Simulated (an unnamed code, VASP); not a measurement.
One calculation of Ta2N, two programs

```
CELL_PARAMETERS angstrom
3.11286 0.00000 0.00000
-1.55643 2.69582 0.00000
0.00000 0.00000 4.86984
ATOMIC_POSITIONS crystal
Ta 0.33333 0.66667 0.25471
Ta 0.66667 0.33333 0.74529
N 0.00000 0.00000 0.00000
```

Alike in both runs: functional PBEsol; k mesh 7 × 7 × 5; occupations fermi-dirac, width 0.05 eV; non-collinear spin, spin-orbit coupling.

|  | VASP | unnamed code |
| --- | --- | --- |
| version | VASP 6.6.1 | unnamed code |
| potentials or method | VASP PAW PBE potentials, release 64 (Ta_sv_GW, N) | unnamed-code PAW |
| plane-wave cutoff (eV) | 700 | 420 |
| valence electrons in the cell | 31 | 31 |
| task | single point | band structure |

|  | VASP | unnamed code | unnamed code less VASP |
| --- | --- | --- | --- |
| pressure (GPa) | -9.0 | -9.3 | -0.30 |
| traceless stress, the component that is largest in VASP (GPa) | -0.31 | -0.13 | +0.176 |
| rms of the force components (eV/Å) | 0.106 | 0.124 | +0.0182 |

VASP's potentials were made for PBE, not for PBEsol. Atom by atom the forces differ by 0.018 eV/Å (rms over components).

Time and hardware:

- unnamed code: 43 s of wall time on 2 threads of an Intel Xeon at 2.5 GHz (Skylake/Cascade Lake), started by `dft run input.yaml --threads 2 --pin off --max-ram 5632MiB --backend cpu --events-out ev --progress --plain --runs-dir out`.

Each run was timed once on a host shared with other jobs, which can slow it. A run may also have computed things that aren't shown. The unnamed code was a development build. These times show the scale of the cost.
